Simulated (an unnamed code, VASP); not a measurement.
## Two plane-wave programs on SnSe

```
CELL_PARAMETERS angstrom
4.20411 0.00000 0.00000
-2.10205 3.64087 0.00000
0.00000 0.00000 27.01424
ATOMIC_POSITIONS crystal
Se 0.33333 0.66667 0.27763
Se 0.00000 0.00000 0.40470
Se 0.66667 0.33333 0.53177
Se 0.33333 0.66667 0.65883
Sn 0.66667 0.33333 0.34117
Sn 0.33333 0.66667 0.46823
Sn 0.00000 0.00000 0.59530
Sn 0.66667 0.33333 0.72237
```

Alike in both runs: task single point; functional PBEsol; k mesh 9 × 9 × 1; occupations gaussian, width 0.05 eV; no spin polarisation.

|  | VASP | unnamed code |
| --- | --- | --- |
| version | VASP 6.6.1 | unnamed code |
| potentials or method | VASP PAW PBE potentials, release 64 (Se, Sn_d) | scalar-relativistic, plane waves, PAW |
| plane-wave cutoff (eV) | 520 | 420 |
| valence electrons in the cell | 80 | 120 |

VASP gave:

| Item | Value |
| --- | --- |
| gap on the k mesh at the Fermi level (eV) | none |
| rms of the force components (eV/Å) | 0.612 |

Q: What did the unnamed code give for the same quantities?

A: gap on the k mesh at the Fermi level (eV): none; rms of the force components (eV/Å): 0.614.

VASP's potentials were made for PBE, not for PBEsol. A gap of «none» marks a metal or a gap that the smearing closes. VASP's potentials hold 80 valence electrons a cell and the unnamed code's 120, so a difference there can come from the potentials and not from the codes. The unnamed code's warnings: xc potential rough in thin density.

How long it took:

- unnamed code: 25 s of wall time on 1 thread of an Intel Xeon 6975P-C (Granite Rapids), started by `dft run input.yaml --threads 1 --pin off --max-ram 2560MiB --backend cpu --events-out ev --progress --plain --runs-dir out`.

Each run was timed once on a shared host, so it is rough. A run may also have computed things that aren't shown. The unnamed code was a development build.
